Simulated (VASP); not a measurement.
# Be7Hg (Fm-3m) in VASP: relaxation of cell and atoms with PBE

Aim: the relaxation of cell and atoms of Be7Hg with PBE.

Program: VASP 6.6.1. These are calculated values, not measurements. Logs are shortened: lines on timing, memory, paths and dates and some standing lists are left out, and cuts for length are marked.

### Step 1. The cell of the first run

It takes space group Fm-3m (No. 225, cubic). Conventional cell: a = 6.640 Å, b = 6.640 Å, c = 6.640 Å, α = 90.00°, β = 90.00°, γ = 90.00°. Be (site symmetry m-3m) has 12 Be at 2.35 Å within 3.1 Å. Be (site symmetry mmm) has 10 Be at 2.35 Å and 2 Hg at 2.35 Å within 3.1 Å. Within 3.1 Å of Hg (site symmetry m-3m) lie 12 Be at 2.35 Å.

The cell was generated, and may not be a known phase.

### Step 2. Relaxation of cell and atoms, PBE

The input, INCAR:

```
PREC = Accurate ; ENCUT = 600
EDIFF = 1E-7 ; ISMEAR = 0
SIGMA = 0.1 ; LREAL = F
LASPH = T ; NELM = 120
ALGO = Normal ; ISIF = 3
LWAVE = F ; LCHARG = F
GGA = PE ; IBRION = 2
NSW = 90 ; EDIFFG = -0.04
GGA_COMPAT = F ; NELMIN = 4
```

The input, KPOINTS:

```
regular mesh
0
Gamma
  4 4 4
```

The input, POSCAR:

```
Be7Hg
1.0
    0.0000000000      3.3201476500      3.3201476500
    3.3201476500      0.0000000000      3.3201476500
    3.3201476500      3.3201476500      0.0000000000
Be Hg
7 1
Direct
    0.5000000000      0.5000000000      0.5000000000
    0.5000000000      0.0000000000      0.0000000000
    0.5000000000      0.0000000000      0.5000000000
    0.0000000000      0.5000000000      0.5000000000
    0.0000000000      0.5000000000      0.0000000000
    0.5000000000      0.5000000000      0.0000000000
    0.0000000000      0.0000000000      0.5000000000
    0.0000000000      0.0000000000      0.0000000000
```

Potentials or basis: VASP PAW PBE potentials, release 64 (Be, Hg).

On the command line:

```bash
cat potpaw_PBE.64/Be/POTCAR potpaw_PBE.64/Hg/POTCAR > POTCAR
mpirun -np 1 vasp_std > vasp.out
```

OUTCAR:

```text
PREC = Accurate
   ENCUT = 600
   EDIFF = 1E-7
   ISMEAR = 0
   LREAL = F
   LASPH = T
   NELM = 120
   ISIF = 3
   GGA = PE
   IBRION = 2
   NSW = 90
   EDIFFG = -0.04
   NELMIN = 4

 ion  position               nearest neighbor table
   1  0.500  0.500  0.500-   3 2.35   4 2.35   6 2.35   2 2.35   5 2.35   6 2.35   2 2.35   3 2.35
                             7 2.35   4 2.35   5 2.35   7 2.35
   2  0.500  0.000  0.000-   3 2.35   6 2.35   8 2.35   1 2.35   3 2.35   7 2.35   1 2.35   5 2.35
                             6 2.35   5 2.35   7 2.35   8 2.35
   3  0.500  0.000  0.500-   1 2.35   2 2.35   7 2.35   2 2.35   6 2.35   8 2.35   1 2.35   4 2.35
                             6 2.35   4 2.35   7 2.35   8 2.35
   4  0.000  0.500  0.500-   1 2.35   5 2.35   7 2.35   5 2.35   6 2.35   8 2.35   3 2.35   7 2.35
                             8 2.35   1 2.35   3 2.35   6 2.35
   5  0.000  0.500  0.000-   4 2.35   6 2.35   8 2.35   1 2.35   4 2.35   7 2.35   2 2.35   7 2.35
                             8 2.35   1 2.35   2 2.35   6 2.35
   6  0.500  0.500  0.000-   1 2.35   2 2.35   5 2.35   1 2.35   3 2.35   4 2.35   2 2.35   3 2.35
                             8 2.35   4 2.35   5 2.35   8 2.35
   7  0.000  0.000  0.500-   3 2.35   4 2.35   8 2.35   2 2.35   5 2.35   8 2.35   1 2.35   4 2.35
                             5 2.35   1 2.35   2 2.35   3 2.35
   8  0.000  0.000  0.000-   2 2.35   5 2.35   7 2.35   3 2.35   4 2.35   7 2.35   4 2.35   5 2.35
                             6 2.35   2 2.35   3 2.35   6 2.35

  LATTYP: Found a face centered cubic cell.
 ALAT       =     6.6402953000

  Lattice vectors:

 A1 = (   0.0000000000,   3.3201476500,   3.3201476500)
 A2 = (   3.3201476500,   0.0000000000,   3.3201476500)
 A3 = (   3.3201476500,   3.3201476500,   0.0000000000)

Analysis of symmetry for initial positions (statically):
=====================================================================
 Subroutine PRICEL returns:
 Original cell was already a primitive cell.

 Routine SETGRP: Setting up the symmetry group for a
 face centered cubic supercell.

 Subroutine GETGRP returns: Found 48 space group operations
 (whereof 48 operations were pure point group operations)
 out of a pool of 48 trial point group operations.

The static configuration has the point symmetry O_h .

Analysis of symmetry for dynamics (positions and initial velocities):
=====================================================================
 Subroutine PRICEL returns:
 Original cell was already a primitive cell.

 Routine SETGRP: Setting up the symmetry group for a
 face centered cubic supercell.

[... 89 lines left out ...]
 SYSTEM =  unknown system
   PREC   = accura    normal or accurate (medium, high low for compatibility)
   ISTART =      0    job   : 0-new  1-cont  2-samecut
   ICHARG =      2    charge: 1-file 2-atom 10-const
   ISPIN  =      1    spin polarized calculation?
   LNONCOLLINEAR =      F non collinear calculations
   LSORBIT =      F    spin-orbit coupling
   LASPH  =      T    aspherical Exc in radial PAW
   ENCUT  =  600.0 eV  44.10 Ry    6.64 a.u.   9.38  9.38  9.38*2*pi/ulx,y,z
   NELM   =    120;   NELMIN=  4; NELMDL= -5     # of ELM steps
   EDIFF  = 0.1E-06   stopping-criterion for ELM
   LREAL  =      F    real-space projection
   EDIFFG = -.4E-01   stopping-criterion for IOM
   NSW    =     90    number of steps for IOM
   IBRION =      2    ionic relax: 0-MD 1-quasi-New 2-CG
   NFREE  =      1    steps in history (QN), initial steepest desc. (CG)
   ISIF   =      3    stress and relaxation
   ISYM   =      2    0-nonsym 1-usesym 2-fastsym
   POTIM  = 0.5000    time-step for ionic-motion
   TEBEG  =    0.0;   TEEND  =   0.0 temperature during run
   PSTRESS=    0.0 pullay stress
   NELECT =      26.0000    total number of electrons
   NUPDOWN=      -1.0000    fix difference up-down
   EMIN   =  10.00;   EMAX   =-10.00  energy-range for DOS
   EFERMI =   0.00;   METHOD = LEGACY
   ISMEAR =     0;   SIGMA  =   0.10  broadening in eV -4-tet -1-fermi 0-gaus
   EFERMI_NEDOS =   21; number of points for ismear=-14 and -15
   IALGO  =     38    algorithm
   IMIX   =      4    mixing-type and parameters
     AMIX     =   0.40;   BMIX     =  1.00
     AMIX_MAG =   1.60;   BMIX_MAG =  1.00
  volume/ion in A,a.u.               =       9.15        61.75
  Fermi-wavevector in a.u.,A,eV,Ry     =   1.159396  2.190941 18.288946  1.344200
  Thomas-Fermi vector in A             =   2.295989
   LORBIT       =      0    0 simple, 1 ext, 2 COOP (PROOUT), +10 PAW based schemes
   GGA     = PE    functional components
   LHFCALC =     F    Hartree Fock is set to
   AEXX    =    0.0000 exact exchange contribution
   IVDW    =     0    specifies the selected vdW correction
   LEPSILON=     F    determine dielectric tensor
   LRPA    =     F    only Hartree local field effects (RPA)
 conjugate gradient relaxation of ions
 non-spin polarized calculation
 Gauss-broadening in eV      SIGMA  =   0.10
  energy-cutoff  :      600.00
  volume of cell :       73.20
 maximum number of plane-waves:      2468
 NGX is ok and might be reduce to    40

--------------------------------------- Ionic step        1  -------------------------------------------

 number of electron      26.0000001 magnetization

 Free energy of the ion-electron system (eV)
  ---------------------------------------------------
  ext. energy  EPLUGINS =         0.00000000
  ---------------------------------------------------
  free energy    TOTEN  =       -23.37446537 eV

  energy without entropy =      -23.36109227  energy(sigma->0) =      -23.36777882

------------------------ aborting loop because EDIFF is reached ----------------------------------------

  FORCE on cell =-STRESS in cart. coord.  units (eV):
  Direction    XX          YY          ZZ          XY          YZ          ZX
  --------------------------------------------------------------------------------------
  -------------------------------------------------------------------------------------
  Total        6.1541845      6.1541845      6.1541845      0.0000000     -0.0000000     -0.0000000
  in kB      134.7035086    134.7035086    134.7035086      0.0000000     -0.0000000     -0.0000000
  external PRESSURE =     134.7035086 kB  Pullay stress =       0.0000000 kB
[... 71 lines left out ...]
--------------------------------------- Ionic step        3  -------------------------------------------

 number of electron      26.0000000 magnetization

 Free energy of the ion-electron system (eV)
  ---------------------------------------------------
  ext. energy  EPLUGINS =         0.00000000
  ---------------------------------------------------
  free energy    TOTEN  =       -23.65724909 eV

  energy without entropy =      -23.64354144  energy(sigma->0) =      -23.65039526

 E-fermi :   6.2716     XC(G=0): -10.7225

 val. band max:        6.2554401037   @ k =   0.2500   0.0000   0.0000
 cond. band min:       6.3718478049   @ k =  -0.2500   0.2500   0.0000
 fundamental gap:      0.1164077012
 Fermi energy:         6.2716416430

 k-point     1 :       0.0000    0.0000    0.0000
  band No.  band energies     occupation
      1      -5.1844      2.00000
      2      -3.2875      2.00000
      3      -3.2875      2.00000
      4      -3.2875      2.00000
      5      -3.0031      2.00000
      6      -3.0031      2.00000
[... 192 lines left out ...]
  FREE ENERGIE OF THE ION-ELECTRON SYSTEM (eV)
  ---------------------------------------------------
  free  energy   TOTEN  =       -23.6572490882 eV

  energy  without entropy=      -23.6435414414  energy(sigma->0) =      -23.65039526

 reached required accuracy - stopping structural energy minimisation
```

CONTCAR:

```text
Be7Hg
   1.00000000000000
     0.0000000000000000    3.4266186515505628    3.4266186515505628
     3.4266186515505628    0.0000000000000000    3.4266186515505628
     3.4266186515505628    3.4266186515505628    0.0000000000000000
  Be              Hg
     7     1
Direct
     0.5000000000000000    0.5000000000000000    0.5000000000000000
     0.5000000000000000    0.0000000000000000    0.0000000000000000
     0.5000000000000000    0.0000000000000000    0.5000000000000000
     0.0000000000000000    0.5000000000000000    0.5000000000000000
     0.0000000000000000    0.5000000000000000    0.0000000000000000
     0.5000000000000000    0.5000000000000000    0.0000000000000000
     0.0000000000000000    0.0000000000000000    0.5000000000000000
     0.0000000000000000    0.0000000000000000    0.0000000000000000

  0.00000000E+00  0.00000000E+00  0.00000000E+00
  0.00000000E+00  0.00000000E+00  0.00000000E+00
  0.00000000E+00  0.00000000E+00  0.00000000E+00
  0.00000000E+00  0.00000000E+00  0.00000000E+00
  0.00000000E+00  0.00000000E+00  0.00000000E+00
  0.00000000E+00  0.00000000E+00  0.00000000E+00
  0.00000000E+00  0.00000000E+00  0.00000000E+00
  0.00000000E+00  0.00000000E+00  0.00000000E+00
```

Wall time 67 s (1 thread of Intel Xeon 8481C, shared host); peak memory 0.24 GiB.

Results:

```
Free energy                           : -23.6572 eV
Relaxed volume                        : 10.06 Å³/atom
Relaxed cell                          : a = 4.846 Å, b = 4.846 Å, c = 4.846 Å, α = 60.00°, β = 60.00°, γ = 60.00°
Space group after relaxing (to 0.1 Å) : Fm-3m (No. 225)
Energy gained by relaxing             : 35.3 meV/atom
Ionic steps                           : 3
Pressure after relaxing               : 0.0 GPa
Band gap on the k mesh                : zero (bands 13 and 14 overlap by 2.84 eV)
```

The path:
```tsv
step	energy change (eV)	largest force (eV/Å)	pressure (GPa)	volume (Å³)
1	0.0000	0.0000	13.47	73.20
2	-0.2768	0.0000	-1.61	81.65
3	-0.2828	0.0000	0.03	80.47
```

Final structure:
```yaml
crystal:
  lattice:
    - [0.00000, 3.42662, 3.42662]
    - [3.42662, 0.00000, 3.42662]
    - [3.42662, 3.42662, 0.00000]
  atoms:
    - { symbol: Be, position: [0.50000, 0.50000, 0.50000] }
    - { symbol: Be, position: [0.50000, 0.00000, 0.00000] }
    - { symbol: Be, position: [0.50000, 0.00000, 0.50000] }
    - { symbol: Be, position: [0.00000, 0.50000, 0.50000] }
    - { symbol: Be, position: [0.00000, 0.50000, 0.00000] }
    - { symbol: Be, position: [0.50000, 0.50000, 0.00000] }
    - { symbol: Be, position: [0.00000, 0.00000, 0.50000] }
    - { symbol: Hg, position: [0.00000, 0.00000, 0.00000] }
```

Caveat: the k points lie up to 0.40 Å⁻¹ apart in the final cell, too coarse for converged energies and pressures of a metal; spin-orbit coupling is left out, which moves the levels of the heavy elements.

The gap in the log of VASP goes by the Fermi energy; the results here count the filled bands.